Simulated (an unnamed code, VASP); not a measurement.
Two plane-wave programs on Sn

```
CELL_PARAMETERS angstrom
-1.72654 1.77555 2.33834
1.72654 -1.77555 2.33834
1.72654 1.77555 -2.33834
ATOMIC_POSITIONS crystal
Sn 0.00000 0.00000 0.00000
```

Alike in both runs: task relaxation of cell and atoms; functional PBEsol; dispersion D4; k mesh 11 × 11 × 11; occupations fermi-dirac, width 0.05 eV; no spin polarisation.

|  | VASP | unnamed code |
| --- | --- | --- |
| version | VASP 6.6.1 | unnamed code |
| potentials or method | VASP PAW PBE potentials, release 64 (Sn_d) | unnamed-code PAW |
| plane-wave cutoff (eV) | 600 | 420 |
| valence electrons in the cell | 14 | 14 |

The unnamed code gave:

* gap on the k mesh at the Fermi level, each at its own relaxed structure (eV): none
* relaxed volume (Å³/atom): 25.87
* relaxed length of the cell vector where the two differ most in proportion (Å): 3.298

Q: Estimate VASP's values.

A: gap on the k mesh at the Fermi level, each at its own relaxed structure (eV): none; relaxed volume (Å³/atom): 25.87; relaxed length of the cell vector where the two differ most in proportion (Å): 3.299.

VASP's potentials were made for PBE, not for PBEsol. A gap of «none» marks a metal or a gap that the smearing closes.

Noted on the unnamed code's run: the plane-wave basis is chosen anew once the cell has moved, so the energies of steps on either side of that aren't comparable.

How long it took:

- unnamed code: 11 s of wall time on 2 threads of an Arm Neoverse V2, started by `dft run input.yaml --threads 2 --pin off --max-ram 5632MiB --backend cpu --events-out ev --progress --plain --runs-dir out`.

Each time is that of a single run on a host shared with other jobs, which can slow it. The unnamed code's time covers its whole relaxation, of 6 steps. The unnamed code was a development build.
